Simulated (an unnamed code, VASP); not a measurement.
Te in VASP and in the unnamed code

```
Te
1.0
     3.31187    0.00000    0.00000
     0.00000    3.31187    0.00000
     0.00000    0.00000    3.31187
Te
1
Direct
  0.00000 0.00000 0.00000
```

Alike in both runs: task single point; functional r2SCAN; k mesh 11 × 11 × 11; occupations fermi-dirac, width 0.1 eV; no spin polarisation.

|  | VASP | unnamed code |
| --- | --- | --- |
| version | VASP 6.6.1 | unnamed code |
| potentials or method | VASP PAW PBE potentials, release 64 (Te) | plane waves (500 eV) with PAW, scalar-relativistic |
| plane-wave cutoff (eV) | 520 | 500 |
| valence electrons in the cell | 6 | 16 |

|  | VASP | unnamed code | unnamed code less VASP |
| --- | --- | --- | --- |
| pressure (GPa) | -4.8 | -4.7 | +0.04 |

VASP's potentials were made for PBE, not for r2SCAN. With one functional, cell and mesh, what is left measures potentials, basis and numerics. VASP's potentials hold 6 valence electrons a cell and the unnamed code's 16, so a difference there can come from the potentials and not from the codes.

Neither program's run includes spin-orbit coupling.

Run times:

|  | VASP | unnamed code |
| --- | --- | --- |
| wall time | not given | 6.4 s |
| run on | 1 core | 1 thread |
| processor | AMD EPYC 7R13 (Zen 3) | Intel Xeon Platinum 8259CL (Skylake/Cascade Lake) |
| launch command | `mpirun -np 1 vasp_std > vasp.out` | `dft run input.yaml --threads 1 --pin off --max-ram 3584MiB --backend cpu --events-out ev --progress --plain --runs-dir out` |

Each time is that of a single run on a host shared with other jobs, which can slow it. A run may also have computed things that aren't shown. The unnamed code was a development build.
